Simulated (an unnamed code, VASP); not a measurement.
ZrO2 in VASP and in the unnamed code

```
Zr O
1.0
     0.00000    2.54507    2.54507
     2.54507    0.00000    2.54507
     2.54507    2.54507    0.00000
Zr O
1 2
Direct
  0.00000 0.00000 0.00000
  0.75000 0.75000 0.75000
  0.25000 0.25000 0.25000
```

Alike in both runs: functional PBEsol; k mesh 8 × 8 × 8; no spin polarisation.

|  | VASP | unnamed code |
| --- | --- | --- |
| version | VASP 6.6.1 | unnamed code |
| potentials or method | VASP PAW PBE potentials, release 64 (Zr_sv, O) | unnamed-code PAW |
| plane-wave cutoff (eV) | 600 | 420 |
| occupations | gaussian, width 0.01 eV | fixed |
| valence electrons in the cell | 24 | 24 |
| task | single point | band structure |

|  | VASP | unnamed code | unnamed code less VASP |
| --- | --- | --- | --- |
| gap on the k mesh at the Fermi level (eV) | 3.28 | 3.29 | +0.005 |
| least direct gap on the mesh (eV) | 3.71 | 3.71 | +0.003 |
| pressure (GPa) | -3.6 | -3.8 | -0.22 |

VASP's potentials were made for PBE, not for PBEsol.

Run times:

- unnamed code: 0.71 s of wall time on 2 threads of an AMD EPYC 7R13 (Zen 3), started by `dft run input.yaml --threads 2 --pin off --max-ram 20275MiB --backend cpu --events-out ev --progress --plain --runs-dir out`.

Each time is that of a single run on a host shared with other jobs, which can slow it. A time includes anything else that the run computed. The unnamed code was a development build.
